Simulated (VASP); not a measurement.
# CuB16As16 (a cell with a defect) in VASP: settings compared, part 2 of 2

VASP 6.6.1. Earlier steps stand in the parts before.

### 3 Single point, LDA

INCAR reads:

```
SYSTEM = CuB16As16
PREC = Accurate
ENCUT = 520
EDIFF = 1E-6
ISMEAR = -1
SIGMA = 0.01
LREAL = Auto
LASPH = .TRUE.
NELM = 120
ALGO = Normal
ISIF = 2
LWAVE = .FALSE.
LCHARG = .TRUE.
LELF = .TRUE.
LVHAR = .TRUE.
NELECT = 138.0
NBANDS = 92
GGA_COMPAT = .FALSE.
```

KPOINTS reads:

```
Automatic mesh
0
Gamma
  1 1 1
  0.25 0.25 0.25
```

POSCAR reads:

```
CuB16As16
1.0
   -4.8093418000      4.8093418000     -4.8093418000
    4.8093418000      4.8093418000      4.8093418000
    4.8093418000     -4.8093418000     -4.8093418000
B As Cu
16 16 1
Direct
    0.0131463500      0.0138370000      0.7621945200
    0.0002255700      0.2509046400      0.4992704100
   -0.0127564600      0.5008572300      0.2492178000
    0.0001583200      0.7508639400     -0.0007545000
    0.2502105300      0.0008700600      0.4992537100
    0.2471824700      0.2478103300      0.2492395300
    0.2472317100      0.5008716100     -0.0037811800
    0.2501827100      0.7508720000      0.7492237100
    0.5001854500     -0.0120940200      0.2491937600
    0.5001876700      0.2478876300     -0.0037951000
    0.5001779600      0.5008850200      0.7361592400
    0.5002073400      0.7538998900      0.5022381900
    0.7502048800      0.0008800400     -0.0007557100
    0.7501728700      0.2508658500      0.7492355400
    0.7531986500      0.5008547800      0.5022433800
    0.7531538800      0.7538236600      0.2491945100
    0.0006123800      0.0012894500      0.0014410900
    0.0006254500      0.2530887800      0.7496903200
   -0.0002396700      0.5008684300      0.5010052100
   -0.0002455200      0.7526394500      0.2492587900
    0.2524025200      0.0013097200      0.7496846200
    0.2483983400      0.2490744400      0.4970039300
    0.2307114900      0.5008527200      0.2492827900
    0.2484041300      0.7486349000     -0.0025447600
    0.5001930100      0.0004490400      0.5009979200
    0.5001535800      0.2313812100      0.2492857800
    0.5001602200      0.5008069100     -0.0204845300
    0.5001920000      0.7526879500      0.7487710400
    0.7519778700      0.0004221000      0.2492423100
    0.7479696700      0.2490995900     -0.0025277500
    0.7519764800      0.5008708200      0.7487941200
    0.7696861400      0.7703653300      0.5187916500
    0.5002444700      0.5009039400      0.2489021400
```

Potentials or basis: VASP PAW LDA potentials, release 64 (B, As, Cu).

Command:

```console
$ cat potpaw_LDA.64/B/POTCAR potpaw_LDA.64/As/POTCAR potpaw_LDA.64/Cu/POTCAR > POTCAR
$ mpirun -np 1 vasp_std > vasp.out
```

OUTCAR:

```text
SYSTEM = CuB16As16
   PREC = Accurate
   ENCUT = 520
   EDIFF = 1E-6
   ISMEAR = -1
   LREAL = Auto
   LASPH = .TRUE.
   NELM = 120
   ISIF = 2
   NELECT = 138.0

 ion  position               nearest neighbor table
   1  0.013  0.014  0.762-  32 2.03  18 2.06  21 2.06  17 2.06
   2  0.000  0.251  0.499-  22 2.08  19 2.08  18 2.08  29 2.08
   3  0.987  0.501  0.249-  23 2.03  30 2.06  20 2.06  19 2.06
   4  0.000  0.751  0.999-  17 2.08  31 2.08  20 2.08  24 2.08
   5  0.250  0.001  0.499-  25 2.08  21 2.08  22 2.08  20 2.08
   6  0.247  0.248  0.249-  22 2.06  17 2.06  26 2.16  23 2.16  33 2.44
   7  0.247  0.501  0.996-  24 2.06  18 2.06  27 2.16  23 2.16  33 2.43
   8  0.250  0.751  0.749-  21 2.08  19 2.08  28 2.08  24 2.08
   9  0.500  0.988  0.249-  26 2.03  24 2.06  29 2.06  25 2.07
  10  0.500  0.248  0.996-  30 2.06  21 2.06  27 2.16  26 2.16  33 2.43
  11  0.500  0.501  0.736-  27 2.03  22 2.06  31 2.06  28 2.06
  12  0.500  0.754  0.502-  28 2.06  25 2.06  32 2.16  23 2.16  33 2.44
  13  0.750  0.001  0.999-  17 2.08  30 2.08  29 2.08  28 2.08
  14  0.750  0.251  0.749-  25 2.08  31 2.08  30 2.08  18 2.08
  15  0.753  0.501  0.502-  31 2.06  19 2.06  26 2.16  32 2.16  33 2.44
  16  0.753  0.754  0.249-  20 2.06  29 2.06  27 2.16  32 2.16  33 2.43
  17  0.001  0.001  0.001-   6 2.06   1 2.06  13 2.08   4 2.08
  18  0.001  0.253  0.750-   7 2.06   1 2.06   2 2.08  14 2.08
  19  1.000  0.501  0.501-  15 2.06   3 2.06   2 2.08   8 2.08
  20  1.000  0.753  0.249-  16 2.06   3 2.06   4 2.08   5 2.08
  21  0.252  0.001  0.750-  10 2.06   1 2.06   8 2.08   5 2.08
  22  0.248  0.249  0.497-   6 2.06  11 2.06   2 2.08   5 2.08
  23  0.231  0.501  0.249-   3 2.03  12 2.16   6 2.16   7 2.16  33 2.25
  24  0.248  0.749  0.997-   7 2.06   9 2.06   8 2.08   4 2.08
  25  0.500  0.000  0.501-  12 2.06   9 2.07   5 2.08  14 2.08
  26  0.500  0.231  0.249-   9 2.03   6 2.16  15 2.16  10 2.16  33 2.25
  27  0.500  0.501  0.980-  11 2.03  10 2.16   7 2.16  16 2.16  33 2.24
  28  0.500  0.753  0.749-  12 2.06  11 2.06   8 2.08  13 2.08
  29  0.752  0.000  0.249-  16 2.06   9 2.06  13 2.08   2 2.08
  30  0.748  0.249  0.997-  10 2.06   3 2.06  13 2.08  14 2.08
  31  0.752  0.501  0.749-  15 2.06  11 2.06   4 2.08  14 2.08
  32  0.770  0.770  0.519-   1 2.03  12 2.16  15 2.16  16 2.16  33 2.25
  33  0.500  0.501  0.249-  27 2.24  32 2.25  26 2.25  23 2.25  16 2.43  10 2.43   7 2.43  15 2.44
                            12 2.44   6 2.44

  LATTYP: Found a body centered cubic cell.
 ALAT       =     9.6186836000

  Lattice vectors:

 A1 = (  -4.8093418000,   4.8093418000,  -4.8093418000)
 A2 = (   4.8093418000,   4.8093418000,   4.8093418000)
 A3 = (   4.8093418000,  -4.8093418000,  -4.8093418000)

Analysis of symmetry for initial positions (statically):
=====================================================================
 Subroutine PRICEL returns:
 Original cell was already a primitive cell.

 Routine SETGRP: Setting up the symmetry group for a
 body centered cubic supercell.

 Subroutine GETGRP returns: Found  1 space group operations
 (whereof  1 operations were pure point group operations)
 out of a pool of 48 trial point group operations.

The static configuration has the point symmetry C_1 .

Analysis of symmetry for dynamics (positions and initial velocities):
=====================================================================
 Subroutine PRICEL returns:
 Original cell was already a primitive cell.

 Routine SETGRP: Setting up the symmetry group for a
 body centered cubic supercell.

[... 125 lines left out ...]
   number of dos      NEDOS =    301   number of ions     NIONS =     33
   total plane-waves  NPLWV = 262144
   dimension x,y,z NGX =    64 NGY =   64 NGZ =   64
   dimension x,y,z NGXF=   128 NGYF=  128 NGZF=  128
   ions per type =              16  16   1
   NGX,Y,Z   is equivalent  to a cutoff of  12.77, 12.77, 12.77 a.u.
   NGXF,Y,Z  is equivalent  to a cutoff of  25.55, 25.55, 25.55 a.u.
 SYSTEM =  CuB16As16
   PREC   = accura    normal or accurate (medium, high low for compatibility)
   ISTART =      0    job   : 0-new  1-cont  2-samecut
   ICHARG =      2    charge: 1-file 2-atom 10-const
   ISPIN  =      1    spin polarized calculation?
   LNONCOLLINEAR =      F non collinear calculations
   LSORBIT =      F    spin-orbit coupling
   LASPH  =      T    aspherical Exc in radial PAW
   ENCUT  =  520.0 eV  38.22 Ry    6.18 a.u.  15.49 15.49 15.49*2*pi/ulx,y,z
   NELM   =    120;   NELMIN=  2; NELMDL= -5     # of ELM steps
   EDIFF  = 0.1E-05   stopping-criterion for ELM
   LREAL  =      T    real-space projection
   EDIFFG = 0.1E-04   stopping-criterion for IOM
   NSW    =      0    number of steps for IOM
   IBRION =     -1    ionic relax: 0-MD 1-quasi-New 2-CG
   NFREE  =      0    steps in history (QN), initial steepest desc. (CG)
   ISIF   =      2    stress and relaxation
   ISYM   =      2    0-nonsym 1-usesym 2-fastsym
   POTIM  = 0.5000    time-step for ionic-motion
   TEBEG  =    0.0;   TEEND  =   0.0 temperature during run
   PSTRESS=    0.0 pullay stress
   NELECT =     138.0000    total number of electrons
   NUPDOWN=      -1.0000    fix difference up-down
   EMIN   =  10.00;   EMAX   =-10.00  energy-range for DOS
   EFERMI =   0.00;   METHOD = LEGACY
   ISMEAR =    -1;   SIGMA  =   0.01  broadening in eV -4-tet -1-fermi 0-gaus
   EFERMI_NEDOS =   21; number of points for ismear=-14 and -15
   IALGO  =     38    algorithm
   IMIX   =      4    mixing-type and parameters
     AMIX     =   0.40;   BMIX     =  1.00
     AMIX_MAG =   1.60;   BMIX_MAG =  1.00
  volume/ion in A,a.u.               =      13.48        90.99
  Fermi-wavevector in a.u.,A,eV,Ry     =   1.108142  2.094085 16.707675  1.227979
  Thomas-Fermi vector in A             =   2.244666
   LORBIT       =      0    0 simple, 1 ext, 2 COOP (PROOUT), +10 PAW based schemes
   GGA     = CA    functional components
   LHFCALC =     F    Hartree Fock is set to
   AEXX    =    0.0000 exact exchange contribution
   IVDW    =     0    specifies the selected vdW correction
   LEPSILON=     F    determine dielectric tensor
   LRPA    =     F    only Hartree local field effects (RPA)
 non-spin polarized calculation
  energy-cutoff  :      520.00
  volume of cell :      444.96
 maximum number of plane-waves:     11992
 NGX is ok and might be reduce to    64
   NGX = 31   NGY = 31   NGZ = 31

 number of electron     137.9999989 magnetization

 Free energy of the ion-electron system (eV)
  ---------------------------------------------------
  ext. energy  EPLUGINS =         0.00000000
  ---------------------------------------------------
  free energy    TOTEN  =      -211.74761669 eV

  energy without entropy =     -211.74761669  energy(sigma->0) =     -211.74761669

 E-fermi :   5.6980     XC(G=0): -10.8354

 val. band max:        5.3931794070   @ k =   0.2500   0.2500   0.2500
 cond. band min:       7.8872830936   @ k =   0.2500   0.2500   0.2500
 fundamental gap:      2.4941036866
 Fermi energy:         5.6980066972

 k-point     1 :       0.2500    0.2500    0.2500
  band No.  band energies     occupation
      1      -8.2452      2.00000
      2      -8.0421      2.00000
      3      -8.0412      2.00000
      4      -8.0409      2.00000
      5      -6.1190      2.00000
      6      -6.1169      2.00000
[... 73 lines left out ...]
     80       8.5932      0.00000
     81       8.5940      0.00000
 [bands above 81 left out]

------------------------ aborting loop because EDIFF is reached ----------------------------------------

  FORCE on cell =-STRESS in cart. coord.  units (eV):
  Direction    XX          YY          ZZ          XY          YZ          ZX
  --------------------------------------------------------------------------------------
  -------------------------------------------------------------------------------------
  Total      -17.2279931    -17.2311035    -17.2255561     -0.0163269      0.0144953     -0.0267464
  in kB      -62.0337948    -62.0449946    -62.0250199     -0.0587892      0.0521941     -0.0963073
  external PRESSURE =     -62.0346031 kB  Pullay stress =       0.0000000 kB

 VOLUME and BASIS-vectors are now :
 -----------------------------------------------------------------------------
  energy-cutoff  :      520.00
  volume of cell :      444.96
      direct lattice vectors                 reciprocal lattice vectors
    -4.809341800  4.809341800 -4.809341800     0.000000000  0.103964330 -0.103964330
     4.809341800  4.809341800  4.809341800     0.103964330  0.103964330  0.000000000
     4.809341800 -4.809341800 -4.809341800     0.103964330  0.000000000 -0.103964330

 POSITION                                       TOTAL-FORCE (eV/Angst)
 -----------------------------------------------------------------------------------
      3.66898     -3.53588     -3.66233        -0.019260     -0.018334      0.017258
      3.60676     -1.19339     -1.19556        -0.001794     -0.001914      0.002436
     -1.14062      5.95821     -3.53777        -0.016675      0.017673     -0.018691
      8.41611     -1.19379     -1.19531        -0.002062      0.003229     -0.001404
      1.20192     -1.19355     -3.60025         0.001031      0.000719      0.002450
      1.20170      1.18191     -1.19566         0.002236      0.013934      0.003508
[... 25 lines left out ...]
      2.49831      4.91159     -2.49178        -0.127374     -0.126047      0.128564
      1.20023      3.61781     -1.19388         0.004759     -0.002544     -0.002524
 -----------------------------------------------------------------------------------
    total drift:                               -0.006389      0.001570      0.011791

  FREE ENERGIE OF THE ION-ELECTRON SYSTEM (eV)
  ---------------------------------------------------
  free  energy   TOTEN  =      -211.7476166927 eV

  energy  without entropy=     -211.7476166927  energy(sigma->0) =     -211.74761669
```

Wall time 2.1 min (1 thread of Intel Xeon 8481C, shared host); peak memory 0.41 GiB.

What came out:

```
Free energy   : -211.7476 eV
Largest force : 0.224 eV/Å
```

Forces on the atoms (eV/Å):
```
B   -0.019 -0.018  0.017
B   -0.002 -0.002  0.002
B   -0.017  0.018 -0.019
B   -0.002  0.003 -0.001
B    0.001  0.001  0.002
B    0.002  0.014  0.004
B    0.000 -0.004 -0.013
B    0.001  0.001  0.000
B    0.020  0.017  0.016
B    0.013 -0.003 -0.001
B    0.019 -0.019 -0.021
B   -0.013 -0.001  0.000
B    0.001  0.000  0.002
B    0.000  0.002  0.000
B    0.001  0.000  0.013
B    0.000 -0.012 -0.002
As  -0.007  0.006 -0.002
As   0.004  0.006 -0.009
As  -0.007 -0.005  0.007
As   0.006 -0.008  0.005
As   0.008  0.007 -0.005
As  -0.002  0.005  0.004
As  -0.128  0.130 -0.128
As  -0.002 -0.004 -0.007
As  -0.016 -0.003 -0.002
As   0.128  0.132  0.128
As   0.133 -0.126 -0.129
As  -0.006  0.002  0.001
As  -0.002 -0.010 -0.002
As   0.006 -0.005  0.006
As  -0.001  0.003  0.007
As  -0.127 -0.126  0.129
Cu   0.005 -0.003 -0.003
```

Levels at points of the mesh, in eV from the Fermi level:
| k point | band 65 | band 66 | band 67 | band 68 | band 69 | band 70 | band 71 | band 72 | band 73 | band 74 |
| --- | --- | --- | --- | --- | --- | --- | --- | --- | --- | --- |
| (0.25, 0.25, 0.25) | -0.50 | -0.50 | -0.50 | -0.30 | -0.30 | 2.19 | 2.73 | 2.73 | 2.73 | 2.75 |

Caveat: the k points lie up to 0.92 Å⁻¹ apart, too coarse for converged energies, forces and pressures; the cell carries a net charge on a neutralising background, which shifts energy and pressure; the cell is charged against a uniform background, so pressure and absolute levels hang on convention.
